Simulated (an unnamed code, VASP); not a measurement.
**NaFeN: VASP beside the unnamed code**

The input INCAR:

```
SYSTEM = NaFeN
PREC = Accurate
ENCUT = 520
EDIFF = 1E-6
ISMEAR = -1
SIGMA = 0.02
LREAL = .FALSE.
LASPH = .TRUE.
NELM = 80
ALGO = Normal
ISIF = 2
LWAVE = .FALSE.
LCHARG = .FALSE.
GGA = PE
NBANDS = 29
```

The input KPOINTS:

```
Automatic mesh
0
G
  12 12 4
  0 0 0
```

Contents of POSCAR:

```
NaFeN
1.0
    2.8516243368      0.0000000000      0.0000000000
   -1.4258121684      2.4695791177      0.0000000000
    0.0000000000      0.0000000000      9.3327062359
Na Fe N
2 2 2
Direct
    0.6666666667      0.3333333333      0.7625300375
    0.3333333333      0.6666666667      0.2625300375
    0.0000000000      0.0000000000      0.5135790305
    0.0000000000      0.0000000000      0.0135790305
    0.3333333333      0.6666666667      0.5685309320
    0.6666666667      0.3333333333      0.0685309320
```

Input for the unnamed code:

```yaml
crystal:
  lattice:
    - [2.8516243368, 0.0, 0.0]
    - [-1.4258121684, 2.4695791177, 0.0]
    - [0.0, 0.0, 9.3327062359]
  atoms:
    - { symbol: Na, position: [0.6666666667, 0.3333333333, 0.7625300375] }
    - { symbol: Na, position: [0.3333333333, 0.6666666667, 0.2625300375] }
    - { symbol: Fe, position: [0.0, 0.0, 0.5135790305] }
    - { symbol: Fe, position: [0.0, 0.0, 0.0135790305] }
    - { symbol: "N", position: [0.3333333333, 0.6666666667, 0.568530932] }
    - { symbol: "N", position: [0.6666666667, 0.3333333333, 0.068530932] }
kpoints:
  mp_grid: { grid: [12, 12, 4] }
  band_path:
    path:
      - [0.0, 0.0, 0.0]
      - [0.5, 0.0, 0.0]
      - [0.3333333333, 0.3333333333, 0.0]
      - [0.0, 0.0, 0.5]
      - [0.5, 0.0, 0.5]
      - [0.3333333333, 0.3333333333, 0.5]
      - [0.171875, 0.174479, 0.0]
      - [0.333333, 0.333333, 0.479167]
    npoints: 1
hamiltonian:
  xc: pbe
scf:
  occupations: { method: fermi_dirac, width: 0.02 }
  n_extra_bands: 5
output:
  forces: true
  stress: true
  eigenvalues: true
```

Change from the starting cell: hydrostatic strain -4.1%.

Alike in both runs: task single point; functional PBE; k mesh 12 × 12 × 4; occupations fermi-dirac, width 0.02 eV; no spin polarisation.

```csv
,VASP,unnamed code
version,VASP 6.6.1,unnamed code
potentials or method,"VASP PAW PBE potentials, release 64 (Na_pv, Fe, N)","plane waves, PAW"
plane-wave cutoff (eV),520,420
valence electrons in the cell,40,60
```

```csv
,VASP,unnamed code,unnamed code less VASP
pressure (GPa),25.1,23.2,-1.89
"traceless stress, the component that is largest in VASP (GPa)",-10.12,-8.60,+1.519
rms of the force components (eV/Å),0.209,0.116,-0.0932
```

Atom by atom the forces differ by 0.096 eV/Å (rms over components). VASP's potentials hold 40 valence electrons a cell and the unnamed code's 60, so a difference there can come from the potentials and not from the codes.

Cost of the runs:

|  | VASP | unnamed code |
| --- | --- | --- |
| wall time | not given | 4.4 s |
| run on | 1 core | 4 threads |
| processor | AMD EPYC 9R45 (Zen 5) | Arm Neoverse V1 |
| launch command | `mpirun -np 1 vasp_std > vasp.out` | `dft run input.yaml --threads 4 --pin off --max-ram 4608MiB --backend cpu --events-out ev --progress --plain --runs-dir out` |

Each time is that of a single run on a shared host, so it is rough. A run may also have computed things that aren't shown. The unnamed code was a development build. These times show the scale of the cost.
